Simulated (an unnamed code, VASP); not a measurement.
# One calculation of Cr, two programs

INCAR

```
PREC = Accurate
ENCUT = 600
EDIFF = 1E-7
ISMEAR = -1
SIGMA = 0.1
LREAL = F
LASPH = T
NELM = 100
ALGO = Normal
ISIF = 3
LWAVE = F
LCHARG = F
GGA = CA
IBRION = 2
NSW = 80
EDIFFG = -0.01
```

File KPOINTS:

```
Automatic mesh
0
Gamma
  9 9 13
```

File POSCAR:

```
Cr
1.0
    4.0770582338      0.0000000000      0.0000000000
   -2.0385291169      3.5308360031      0.0000000000
    0.0000000000      0.0000000000      2.4992366973
Cr
3
Direct
    0.0000000000      0.0000000000      0.0000000000
    0.3333333333      0.6666666667      0.5000000000
    0.6666666667      0.3333333333      0.5000000000
```

Input for the unnamed code:

```yaml
crystal:
  lattice:
    - [4.0770582338, 0.0, 0.0]
    - [-2.0385291169, 3.5308360031, 0.0]
    - [0.0, 0.0, 2.4992366973]
  atoms:
    - { symbol: Cr, position: [0.0, 0.0, 0.0] }
    - { symbol: Cr, position: [0.3333333333, 0.6666666667, 0.5] }
    - { symbol: Cr, position: [0.6666666667, 0.3333333333, 0.5] }
hamiltonian:
  xc: lda
  pseudopotentials:
    kind: paw
    paw:
      Cr: "pseudopotentials/Cr.paw"
basis:
  ecutwfc: 420
  fft_grid_basis: typed
kpoints:
  mp_grid: { grid: [9, 9, 13], shift: [0, 0, 0] }
magnetization:
  spin_polarized: false
scf:
  occupations: { method: fermi_dirac, width: 0.1 }
relax:
  max_steps: 60
  f_tol: 0.01
  cell: {}
```

Alike in both runs: task relaxation of cell and atoms; functional LDA; k mesh 9 × 9 × 13; occupations fermi-dirac, width 0.1 eV; no spin polarisation.

```csv
,VASP,unnamed code
version,VASP 6.6.1,unnamed code
potentials or method,"VASP PAW LDA potentials, release 64 (Cr_pv), cutoff 600 eV","plane waves (420 eV) with PAW, scalar-relativistic"
valence electrons in the cell,36,42
```

VASP gave:

| Property | Result |
| --- | --- |
| relaxed volume (Å³/atom) | 11.10 |
| relaxed cell length with the largest relative difference (Å) | 2.231 |

Question: Estimate the unnamed code's values.

Answer: Relaxed volume (Å³/atom): 11.10; relaxed cell length with the largest relative difference (Å): 2.230.

LDA's correlation is that of Perdew and Zunger in VASP and of Perdew and Wang (1992) in the unnamed code. VASP's potentials hold 36 valence electrons a cell and the unnamed code's 42, so a difference there can come from the potentials and not from the codes.

Run times:

- unnamed code: 16 s of wall time on 2 threads of an Arm Neoverse V2.

Each time is that of a single run on a host shared with other jobs, which can slow it. The unnamed code's time covers its whole relaxation, of 9 steps. The unnamed code was a development build.
